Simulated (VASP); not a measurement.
# Ga (Cmce) in VASP: single point with PBE

Aim: the single point of Ga with PBE.

Everything below comes from runs of VASP 6.6.1. Logs are shortened: lines on timing, memory, paths and dates and some standing lists are left out, and cuts for length are marked.

## Step 1: The cell of the first run

Symmetry: Cmce, No. 64, orthorhombic system. Conventional cell: a = 4.526 Å, b = 7.670 Å, c = 4.532 Å, α = 90.00°, β = 90.00°, γ = 90.00°. Within 3.2 Å of Ga (site symmetry m) lie 7 Ga at 2.45 to 2.80 Å.

## Step 2: Single point, PBE (19.66 Å³/atom)

Input file INCAR:

```
SYSTEM = Ga
  ALGO = Normal
  EDIFF = 1E-7
  ENCUT = 520
  GGA = PE
  ISIF = 2
  ISMEAR = -1
  LASPH = .TRUE.
  LCHARG = .TRUE.
  LELF = .TRUE.
  LREAL = .FALSE.
  LVHAR = .TRUE.
  LWAVE = .FALSE.
  NBANDS = 34
  NELM = 80
  PREC = Accurate
  SIGMA = 0.05
```

Input file KPOINTS:

```
k-points
0
G
  9 9 8
  0 0 0
```

Input file POSCAR:

```
Ga
1.0
    2.2628429122     -3.8350990966      0.0000000000
    2.2628429122      3.8350990966      0.0000000000
    0.0000000000      0.0000000000      4.5317057581
Ga
4
Direct
    0.1525000000      0.8475000000      0.0785000000
    0.6525000000      0.3475000000      0.4215000000
    0.8475000000      0.1525000000      0.9215000000
    0.3475000000      0.6525000000      0.5785000000
```

Potentials or basis: VASP PAW PBE potentials, release 64 (Ga_d).

On the command line:

```console
cat potpaw_PBE.64/Ga_d/POTCAR > POTCAR
mpirun -np 1 vasp_std > vasp.out
```

OUTCAR:

```text
SYSTEM = Ga
   EDIFF = 1E-7
   ENCUT = 520
   GGA = PE
   ISIF = 2
   ISMEAR = -1
   LASPH = .TRUE.
   LREAL = .FALSE.
   NELM = 80
   PREC = Accurate

 ion  position               nearest neighbor table
   1  0.153  0.847  0.078-   3 2.45   4 2.71   4 2.71   2 2.75   2 2.75   3 2.80   3 2.80
   2  0.653  0.347  0.422-   4 2.45   3 2.71   3 2.71   1 2.75   1 2.75   4 2.80   4 2.80
   3  0.847  0.153  0.922-   1 2.45   2 2.71   2 2.71   4 2.75   4 2.75   1 2.80   1 2.80
   4  0.347  0.653  0.578-   2 2.45   1 2.71   1 2.71   3 2.75   3 2.75   2 2.80   2 2.80

  LATTYP: Found a base centered orthorhombic cell.
 ALAT       =     4.5256858244
 B/A-ratio  =     1.6948145521
 C/A-ratio  =     1.0013301705

  Lattice vectors:

 A1 = (   2.2628429122,  -3.8350990966,   0.0000000000)
 A2 = (   2.2628429122,   3.8350990966,   0.0000000000)
 A3 = (   0.0000000000,   0.0000000000,   4.5317057581)

Analysis of symmetry for initial positions (statically):
=====================================================================
 Subroutine PRICEL returns:
 Original cell was already a primitive cell.

 Routine SETGRP: Setting up the symmetry group for a
 base centered orthorhombic supercell.

 Subroutine GETGRP returns: Found  8 space group operations
 (whereof  4 operations were pure point group operations)
 out of a pool of  8 trial point group operations.

The static configuration has the point symmetry C_2h.
 The point group associated with its full space group is D_2h.

Analysis of symmetry for dynamics (positions and initial velocities):
=====================================================================
 Subroutine PRICEL returns:
 Original cell was already a primitive cell.

 Routine SETGRP: Setting up the symmetry group for a
 base centered orthorhombic supercell.

 Subroutine GETGRP returns: Found  8 space group operations
 (whereof  4 operations were pure point group operations)
 out of a pool of  8 trial point group operations.

The dynamic configuration has the point symmetry C_2h.
 The point group associated with its full space group is D_2h.

 Subroutine INISYM returns: Found  8 space group operations
 (whereof  4 operations are pure point group operations),
 and found     1 'primitive' translations

----------------------------------------------------------------------------------------

                                     Primitive cell

  volume of cell :      78.6543

  direct lattice vectors                    reciprocal lattice vectors
     2.262842912 -3.835099097  0.000000000     0.220960986 -0.130374728  0.000000000
     2.262842912  3.835099097  0.000000000     0.220960986  0.130374728  0.000000000
     0.000000000  0.000000000  4.531705758     0.000000000  0.000000000  0.220667460

  length of vectors
     4.452914004  4.452914004  4.531705758     0.256556674  0.256556674  0.220667460

  position of ions in fractional coordinates (direct lattice)
     0.152500000  0.847500000  0.078500000
     0.652500000  0.347500000  0.421500000
     0.847500000  0.152500000  0.921500000
     0.347500000  0.652500000  0.578500000

  ion indices of the primitive-cell ions
   primitive index   ion index
                 1           1
                 2           2
                 3           3
                 4           4

----------------------------------------------------------------------------------------

 KPOINTS: k-points

Automatic generation of k-mesh.
 Grid dimensions read from file:
 generate k-points for:    9    9    8

 Generating k-lattice:

  Cartesian coordinates                     Fractional coordinates (reciprocal lattice)
     0.024551221 -0.014486081  0.000000000     0.111111111  0.000000000  0.000000000
     0.024551221  0.014486081  0.000000000     0.000000000  0.111111111  0.000000000
     0.000000000  0.000000000  0.027583433     0.000000000  0.000000000  0.125000000

  Length of vectors
     0.028506297  0.028506297  0.027583433

  Shift w.r.t. Gamma in fractional coordinates (k-lattice)
     0.000000000  0.000000000  0.000000000

 Subroutine IBZKPT returns following result:
 ===========================================

 Found    125 irreducible k-points:

 Following reciprocal coordinates:
            Coordinates               Weight
  0.000000  0.000000  0.000000      1.000000
  0.111111 -0.000000  0.000000      4.000000
  0.222222 -0.000000  0.000000      4.000000
  0.333333 -0.000000  0.000000      4.000000
  0.444444 -0.000000  0.000000      4.000000
  0.111111  0.111111  0.000000      2.000000
[... 16 lines left out ...]
 -0.333333  0.333333  0.000000      2.000000
  0.444444  0.444444  0.000000      2.000000
 [... further k-points ...]
   k-points           NKPTS =    125   k-points in BZ     NKDIM =    125   number of bands    NBANDS=     34
   number of dos      NEDOS =    301   number of ions     NIONS =      4
   total plane-waves  NPLWV =  46656
   dimension x,y,z NGX =    36 NGY =   36 NGZ =   36
   dimension x,y,z NGXF=    72 NGYF=   72 NGZF=   72
   ions per type =               4
   NGX,Y,Z   is equivalent  to a cutoff of  13.44, 13.44, 13.21 a.u.
   NGXF,Y,Z  is equivalent  to a cutoff of  26.88, 26.88, 26.41 a.u.
 SYSTEM =  Ga
   PREC   = accura    normal or accurate (medium, high low for compatibility)
   ISTART =      0    job   : 0-new  1-cont  2-samecut
   ICHARG =      2    charge: 1-file 2-atom 10-const
   ISPIN  =      1    spin polarized calculation?
   LNONCOLLINEAR =      F non collinear calculations
   LSORBIT =      F    spin-orbit coupling
   LASPH  =      T    aspherical Exc in radial PAW
   ENCUT  =  520.0 eV  38.22 Ry    6.18 a.u.   8.28  8.28  8.43*2*pi/ulx,y,z
   NELM   =     80;   NELMIN=  2; NELMDL= -5     # of ELM steps
   EDIFF  = 0.1E-06   stopping-criterion for ELM
   LREAL  =      F    real-space projection
   EDIFFG = 0.1E-05   stopping-criterion for IOM
   NSW    =      0    number of steps for IOM
   IBRION =     -1    ionic relax: 0-MD 1-quasi-New 2-CG
   NFREE  =      0    steps in history (QN), initial steepest desc. (CG)
   ISIF   =      2    stress and relaxation
   ISYM   =      2    0-nonsym 1-usesym 2-fastsym
   POTIM  = 0.5000    time-step for ionic-motion
   TEBEG  =    0.0;   TEEND  =   0.0 temperature during run
   PSTRESS=    0.0 pullay stress
   NELECT =      52.0000    total number of electrons
   NUPDOWN=      -1.0000    fix difference up-down
   EMIN   =  10.00;   EMAX   =-10.00  energy-range for DOS
   EFERMI =   0.00;   METHOD = LEGACY
   ISMEAR =    -1;   SIGMA  =   0.05  broadening in eV -4-tet -1-fermi 0-gaus
   EFERMI_NEDOS =   21; number of points for ismear=-14 and -15
   IALGO  =     38    algorithm
   IMIX   =      4    mixing-type and parameters
     AMIX     =   0.40;   BMIX     =  1.00
     AMIX_MAG =   1.60;   BMIX_MAG =  1.00
  volume/ion in A,a.u.               =      19.66       132.70
  Fermi-wavevector in a.u.,A,eV,Ry     =   1.426160  2.695052 27.673346  2.033934
  Thomas-Fermi vector in A             =   2.546467
   LORBIT       =      0    0 simple, 1 ext, 2 COOP (PROOUT), +10 PAW based schemes
   GGA     = PE    functional components
   LHFCALC =     F    Hartree Fock is set to
   AEXX    =    0.0000 exact exchange contribution
   IVDW    =     0    specifies the selected vdW correction
   LEPSILON=     F    determine dielectric tensor
   LRPA    =     F    only Hartree local field effects (RPA)
 non-spin polarized calculation
  energy-cutoff  :      520.00
  volume of cell :       78.65
 maximum number of plane-waves:      2141
 NGX is ok and might be reduce to    36

 number of electron      52.0000001 magnetization

 Free energy of the ion-electron system (eV)
  ---------------------------------------------------
  ext. energy  EPLUGINS =         0.00000000
  ---------------------------------------------------
  free energy    TOTEN  =       -11.58416145 eV

  energy without entropy =      -11.57573416  energy(sigma->0) =      -11.57994780

 E-fermi :   5.0072     XC(G=0): -10.6347

 val. band max:        5.0007598575   @ k =  -0.4444   0.3333   0.1250
 cond. band min:       5.0376499359   @ k =   0.1111  -0.0000   0.0000
 fundamental gap:      0.0368900785
 Fermi energy:         5.0072361048

 k-point     1 :       0.0000    0.0000    0.0000
  band No.  band energies     occupation
      1     -10.1445      2.00000
      2     -10.1367      2.00000
      3     -10.1365      2.00000
      4     -10.1122      2.00000
      5     -10.0603      2.00000
      6     -10.0296      2.00000
[... 26 lines left out ...]
     33      11.6899      0.00000
     34      12.2469      0.00000

 k-point     2 :       0.1111   -0.0000    0.0000
  band No.  band energies     occupation
      1     -10.1439      2.00000
      2     -10.1394      2.00000
      3     -10.1326      2.00000
      4     -10.1174      2.00000
      5     -10.0510      2.00000
      6     -10.0280      2.00000
[... 26 lines left out ...]
     33      11.6960      0.00000
     34      12.5942      0.00000

 k-point     3 :       0.2222   -0.0000    0.0000
  band No.  band energies     occupation
      1     -10.1478      2.00000
      2     -10.1341      2.00000
      3     -10.1335      2.00000
      4     -10.1203      2.00000
      5     -10.0432      2.00000
      6     -10.0147      2.00000
[... 26 lines left out ...]
     33      11.0832      0.00000
     34      12.1134      0.00000

 k-point     4 :       0.3333   -0.0000    0.0000
  band No.  band energies     occupation
      1     -10.1523      2.00000
      2     -10.1436      2.00000
      3     -10.1260      2.00000
      4     -10.0999      2.00000
      5     -10.0539      2.00000
      6     -10.0398      2.00000
[... 26 lines left out ...]
     33      10.8145      0.00000
     34      12.1266      0.00000

 k-point     5 :       0.4444   -0.0000    0.0000
  band No.  band energies     occupation
      1     -10.1553      2.00000
      2     -10.1519      2.00000
      3     -10.1031      2.00000
      4     -10.0822      2.00000
      5     -10.0680      2.00000
      6     -10.0651      2.00000
[... 621 lines left out ...]
 k-point    22 :      -0.4444    0.3333    0.0000
  band No.  band energies     occupation
      1     -10.2216      2.00000
      2     -10.1543      2.00000
      3     -10.1161      2.00000
      4     -10.1034      2.00000
      5     -10.0725      2.00000
      6     -10.0427      2.00000
[... 26 lines left out ...]
     33      11.5071      0.00000
     34      13.7120      0.00000

 k-point    23 :      -0.3333    0.3333    0.0000
  band No.  band energies     occupation
      1     -10.2101      2.00000
      2     -10.1586      2.00000
      3     -10.1076      2.00000
      4     -10.0958      2.00000
      5     -10.0672      2.00000
      6     -10.0666      2.00000
[... 26 lines left out ...]
     33      10.6451      0.00000
     34      12.6183      0.00000

 k-point    24 :       0.4444    0.4444    0.0000
  band No.  band energies     occupation
      1     -10.2329      2.00000
      2     -10.1408      2.00000
      3     -10.1400      2.00000
      4     -10.0988      2.00000
      5     -10.0876      2.00000
      6     -10.0133      2.00000
[... 26 lines left out ...]
     33      11.7578      0.00000
     34      12.8360      0.00000

 [... further k-points ...]

------------------------ aborting loop because EDIFF is reached ----------------------------------------

  FORCE on cell =-STRESS in cart. coord.  units (eV):
  Direction    XX          YY          ZZ          XY          YZ          ZX
  --------------------------------------------------------------------------------------
  -------------------------------------------------------------------------------------
  Total        0.5637171      1.6457659      0.4919392      0.0000000     -0.0000000      0.0000000
  in kB       11.4828339     33.5240089     10.0207297      0.0000000     -0.0000000      0.0000000
  external PRESSURE =      18.3425242 kB  Pullay stress =       0.0000000 kB

 VOLUME and BASIS-vectors are now :
 -----------------------------------------------------------------------------
  energy-cutoff  :      520.00
  volume of cell :       78.65
      direct lattice vectors                 reciprocal lattice vectors
     2.262842912 -3.835099097  0.000000000     0.220960986 -0.130374728  0.000000000
     2.262842912  3.835099097  0.000000000     0.220960986  0.130374728  0.000000000
     0.000000000  0.000000000  4.531705758     0.000000000  0.000000000  0.220667460

 POSITION                                       TOTAL-FORCE (eV/Angst)
 -----------------------------------------------------------------------------------
      2.26284      2.66539      0.35574         0.000000     -0.415165      0.113704
      2.26284     -1.16971      1.91011         0.000000     -0.415165     -0.113704
      2.26284     -2.66539      4.17597         0.000000      0.415165     -0.113704
      2.26284      1.16971      2.62159         0.000000      0.415165      0.113704
 -----------------------------------------------------------------------------------
    total drift:                                0.000000      0.000000     -0.000000

  FREE ENERGIE OF THE ION-ELECTRON SYSTEM (eV)
  ---------------------------------------------------
  free  energy   TOTEN  =       -11.5841614470 eV

  energy  without entropy=      -11.5757341609  energy(sigma->0) =      -11.57994780
```

Wall time 2.8 min (1 thread of Intel Xeon 6975P-C (Granite Rapids), shared host); peak memory 0.36 GiB.

Results:

```
Free energy            : -11.5842 eV
Pressure               : 1.8 GPa
Largest force          : 0.430 eV/Å
Band gap on the k mesh : zero (bands 26 and 27 overlap by 1.26 eV)
```

Forces in eV/Å, atoms in the order of the input:
```
Ga   0.000 -0.415  0.114
Ga   0.000 -0.415 -0.114
Ga   0.000  0.415 -0.114
Ga   0.000  0.415  0.114
```

Stress tensor (GPa, compression positive):
```
1.15 0.00 0.00
0.00 3.35 0.00
0.00 0.00 1.00
```

The gap in the log of VASP goes by the Fermi energy; the results here count the filled bands.